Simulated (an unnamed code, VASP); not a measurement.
# Te2Mo: VASP beside the unnamed code

The input POSCAR:

```
Te2Mo
1.0
    3.5257475478      0.0000000000      0.0000000000
   -1.7628737739      3.0842292361      0.0000000000
    0.0000000000      0.0000000000     31.5341825584
Mo Te
1 2
Direct
    0.3337953159      0.6675906319      0.2854045759
    0.6664356754      0.3328713507      0.3423488931
    0.6664356754      0.3328713507      0.2284602588
```

Contents of INCAR.step1:

```
SYSTEM = Te2Mo
PREC = Accurate ; ENCUT = 520
ISMEAR = 0 ; SIGMA = 0.01
LREAL = .FALSE. ; LASPH = .TRUE.
NELM = 100 ; LDIPOL = .TRUE.
IDIPOL = 3 ; DIPOL = 0.5 0.5 0.285
NBANDS = 20 ; GGA = PE
ALGO = Normal ; EDIFF = 1E-4
LWAVE = .TRUE. ; LCHARG = .FALSE.
```

File INCAR.step2:

```
SYSTEM = Te2Mo
PREC = Accurate ; ENCUT = 520
EDIFF = 1E-7 ; ISMEAR = 0
SIGMA = 0.01 ; LREAL = .FALSE.
LASPH = .TRUE. ; NELM = 100
ALGO = Normal ; ISIF = 2
LWAVE = .FALSE. ; LCHARG = .FALSE.
LDIPOL = .TRUE. ; IDIPOL = 3
DIPOL = 0.5 0.5 0.285 ; METAGGA = R2SCAN
LMIXTAU = .TRUE. ; NBANDS = 20
ISTART = 1
```

The input KPOINTS:

```
regular mesh
0
G
  12 12 1
  0 0 0
```

Input for the unnamed code:

```yaml
crystal:
  lattice:
    - [3.5257475478, 0.0, 0.0]
    - [-1.7628737739, 3.0842292361, 0.0]
    - [0.0, 0.0, 31.5341825584]
  atoms:
    - { symbol: Mo, position: [0.3337953159, 0.6675906319, 0.2854045759] }
    - { symbol: Te, position: [0.6664356754, 0.3328713507, 0.3423488931] }
    - { symbol: Te, position: [0.6664356754, 0.3328713507, 0.2284602588] }
  periodic: [true, true, false]
kpoints:
  mp_grid: { grid: [12, 12, 1] }
  band_path:
    path:
      - [0.0, 0.0, 0.0]
      - [0.5, 0.0, 0.0]
      - [0.3333333333, 0.3333333333, 0.0]
      - [0.330729, 0.333333, 0.0]
      - [0.328125, 0.335938, 0.0]
    npoints: 1
hamiltonian:
  xc: r2scan
scf:
  occupations: { method: fixed }
  n_extra_bands: 4
output:
  forces: true
  stress: true
  eigenvalues: true
```

Change from the starting cell: uniaxial_x strain -1.0%.

Alike in both runs: task single point; functional r2SCAN; k mesh 12 × 12 × 1; no spin polarisation.

|  | VASP | unnamed code |
| --- | --- | --- |
| version | VASP 6.6.1 | unnamed code |
| potentials or method | VASP PAW PBE potentials, release 64 (Mo_sv, Te) | plane waves, PAW |
| plane-wave cutoff (eV) | 520 | 500 |
| occupations | gaussian, width 0.01 eV | fixed |
| valence electrons in the cell | 26 | 46 |

```tsv
	VASP	unnamed code	unnamed code less VASP
gap on the k mesh at the Fermi level (eV)	1.17	1.16	-0.002
rms of the force components (eV/Å)	0.010	0.002	-0.0086
```

VASP's potentials were made for PBE, not for r2SCAN. Atom by atom the forces differ by 0.012 eV/Å (rms over components). VASP's potentials hold 26 valence electrons a cell and the unnamed code's 46, so a difference there can come from the potentials and not from the codes.

Spin-orbit coupling is off throughout.

Time and hardware:

- unnamed code: 33 s of wall time on 2 threads of an AMD EPYC 7R13 (Zen 3), started by `dft run input.yaml --threads 2 --pin off --max-ram 18432MiB --backend cpu --events-out ev --progress --plain --runs-dir out`.

Each run was timed once on a shared host, so it is rough. A time includes anything else that the run computed. The unnamed code was a development build. These times show the scale of the cost.
